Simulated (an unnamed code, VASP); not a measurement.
# One calculation of WS2, two programs

```
W S
1.0
     3.18778    0.00000    0.00000
    -1.59389    2.76070    0.00000
     0.00000    0.00000   14.77497
W S
2 4
Direct
  0.20785 0.66667 0.25000
  0.79215 0.33333 0.75000
  0.45880 0.66667 0.64367
  0.54120 0.33333 0.14367
  0.45880 0.66667 0.85633
  0.54120 0.33333 0.35633
```

Change from the starting cell: mode 4 (3.6 1/cm) frozen in, largest displacement -0.400 Å.

Alike in both runs: task single point; functional PBE; k mesh 12 × 12 × 2; occupations gaussian, width 0.05 eV; no spin polarisation.

|  | VASP | unnamed code |
| --- | --- | --- |
| version | VASP 6.6.1 | unnamed code |
| potentials or method | VASP PAW PBE potentials, release 64 (W_sv, S) | scalar-relativistic, plane waves, PAW |
| plane-wave cutoff (eV) | 520 | 420 |
| valence electrons in the cell | 52 | 52 |

The unnamed code gave:

| Quantity | Value |
| --- | --- |
| gap on the k mesh at the Fermi level (eV) | 1.61 |
| least direct gap on the mesh (eV) | 1.80 |
| pressure (GPa) | 0.0 |

Q: Estimate VASP's values.

A: gap on the k mesh at the Fermi level (eV): 1.63; least direct gap on the mesh (eV): 1.80; pressure (GPa): 0.0.

With one functional, cell and mesh, what is left measures potentials, basis and numerics.

Spin-orbit coupling is off throughout.

How long it took:

|  | VASP | unnamed code |
| --- | --- | --- |
| wall time | not given | 7.3 s |
| run on | 1 core | 2 threads |
| processor | Intel Xeon 6975P-C (Granite Rapids) | Intel Xeon 6975P-C (Granite Rapids) |
| launch command | `mpirun -np 1 vasp_std > vasp.out` | `dft run input.yaml --threads 2 --pin off --max-ram 5120MiB --backend cpu --events-out ev --progress --plain --runs-dir out` |

Each time is that of a single run on a shared host, so it is rough. A time includes anything else that the run computed. The unnamed code was a development build. These times show the scale of the cost.
